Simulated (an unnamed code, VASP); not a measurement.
Pd in VASP and in the unnamed code

The input INCAR:

```
SYSTEM = Pd
PREC = Accurate
ENCUT = 520
EDIFF = 1E-6
ISMEAR = -1
SIGMA = 0.05
LREAL = .False.
LASPH = .True.
NELM = 150
ALGO = Normal
ISIF = 2
LWAVE = .False.
LCHARG = .True.
ISPIN = 2
MAGMOM = 0.5 -0.5
LORBIT = 11
LMAXMIX = 4
GGA = RP
LELF = .True.
LVHAR = .True.
NBANDS = 21
```

Contents of KPOINTS:

```
Automatic mesh
0
Gamma
  12 12 12
  0 0 0
```

The input POSCAR:

```
Pd
1.0
    0.0000000000      2.5699031400      2.5699031400
    2.5699031400      0.0000000000      2.5699031400
    2.5699031400      2.5699031400      0.0000000000
Pd
2
Direct
    0.0000000000      0.0000000000      0.0000000000
    0.5000000000      0.5000000000      0.5000000000
```

Input for the unnamed code:

```yaml
crystal:
  lattice:
    - [0.0, 2.56990314, 2.56990314]
    - [2.56990314, 0.0, 2.56990314]
    - [2.56990314, 2.56990314, 0.0]
  atoms:
    - { symbol: Pd, position: [0.0, 0.0, 0.0], spin: 0.5 }
    - { symbol: Pd, position: [0.5, 0.5, 0.5], spin: -0.5 }
hamiltonian:
  xc: rpbe
  pseudopotentials:
    kind: paw
    paw:
      Pd: "pseudopotentials/Pd.paw"
basis:
  ecutwfc: 420
  fft_grid_basis: typed
kpoints:
  mp_grid: { grid: [12, 12, 12], shift: [0, 0, 0] }
magnetization:
  spin_polarized: true
scf:
  occupations: { method: fermi_dirac, width: 0.05 }
  lower_state_search: "off"
output:
  stress: true
```

Alike in both runs: task single point; functional RPBE; k mesh 12 × 12 × 12; occupations fermi-dirac, width 0.05 eV; collinear spin.

```csv
,VASP,unnamed code
version,VASP 6.6.1,unnamed code
potentials or method,"VASP PAW PBE potentials, release 64 (Pd)","plane waves (420 eV) with PAW, scalar-relativistic"
plane-wave cutoff (eV),520,420
valence electrons in the cell,20,36
```

```csv
,VASP,unnamed code,unnamed code less VASP
pressure (GPa),10.8,11.2,+0.40
net moment per atom (μB),0.00,0.00,0.000
```

VASP's potentials were made for PBE, not for RPBE. VASP's potentials hold 20 valence electrons a cell and the unnamed code's 36, so a difference there can come from the potentials and not from the codes. The unnamed code's warnings: seeded moment not kept.
